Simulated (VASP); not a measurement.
BP, 4 atoms in the cell. The cell holds a slab with vacuum, 4 atoms: a = 3.206 Å, b = 3.206 Å, c = 17.500 Å, α = 90.00°, β = 90.00°, γ = 120.00°.  This cell differs from its parent crystal: layers slid over each other.

* Program: VASP 6.6.1
* Task: single point
* Functional: PBE
* Dispersion: D3(BJ)
* Potentials or basis: VASP PAW PBE potentials, release 64 (B, P)
* Cutoff: 420 eV
* k mesh: 9 × 9 × 1
* Occupations: gaussian, width 0.05 eV
* Spin: no spin polarisation
* Dipole correction: yes
* Further INCAR settings: ALGO = Normal; EDIFF = 1e-06; NBANDS = 16; NELMDL = -8

Potentials or basis: VASP PAW PBE potentials, release 64 (B, P).

Launch:

```console
$ cat potpaw_PBE.64/B/POTCAR potpaw_PBE.64/P/POTCAR > POTCAR
$ mpirun -np 1 vasp_std > vasp.out
```

Hardware: 1 thread of Intel Xeon 8481C (shared host).

Q: How long does it take, and how much memory?

A: It took 3.1 min on 1 thread of Intel Xeon 8481C, on a shared host, peak memory 0.26 GiB. Counts: scf iterations 25, k points 25.
